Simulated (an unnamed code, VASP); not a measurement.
## Two plane-wave programs on SnO3

```
Sn O
1.0
     3.54930    0.00000    0.00000
     0.00000    3.87649    0.00000
     0.00000    0.00000    4.03737
Sn O
1 3
Direct
  0.00000 0.50000 0.50000
  0.50000 0.50000 0.81995
  0.50000 0.50000 0.18005
  0.00000 0.00000 0.50000
```

Alike in both runs: task single point; functional PBE; k mesh 10 × 10 × 10; occupations gaussian, width 0.1 eV; no spin polarisation.

|  | VASP | unnamed code |
| --- | --- | --- |
| version | VASP 6.6.1 | unnamed code |
| potentials or method | VASP PAW PBE potentials, release 64 (Sn_d, O) | scalar-relativistic, plane waves, PAW |
| plane-wave cutoff (eV) | 520 | 420 |
| valence electrons in the cell | 32 | 32 |

VASP gave:

| Property | Result |
| --- | --- |
| gap on the k mesh at the Fermi level (eV) | none |
| pressure (GPa) | 0.5 |
| traceless stress, the component that is largest in VASP (GPa) | 0.33 |
| rms of the force components (eV/Å) | 0.062 |

Q: Estimate the unnamed code's values.

A: gap on the k mesh at the Fermi level (eV): none; pressure (GPa): 0.0; traceless stress, the component that is largest in VASP (GPa): -0.01; rms of the force components (eV/Å): 0.000.

Atom by atom the forces differ by 0.062 eV/Å (rms over components). A gap of «none» marks a metal or a gap that the smearing closes.

How long it took:

|  | VASP | unnamed code |
| --- | --- | --- |
| wall time | not given | 41 s |
| run on | 1 core | 1 thread |
| processor | Intel Xeon 6975P-C (Granite Rapids) | Intel Xeon 6975P-C (Granite Rapids) |
| launch command | `mpirun -np 1 vasp_std > vasp.out` | `dft run input.yaml --threads 1 --pin off --max-ram 2560MiB --backend cpu --events-out ev --progress --plain --runs-dir out` |

Each time is that of a single run on a shared host, so it is rough. A time includes anything else that the run computed. The unnamed code was a development build. These times show the scale of the cost.
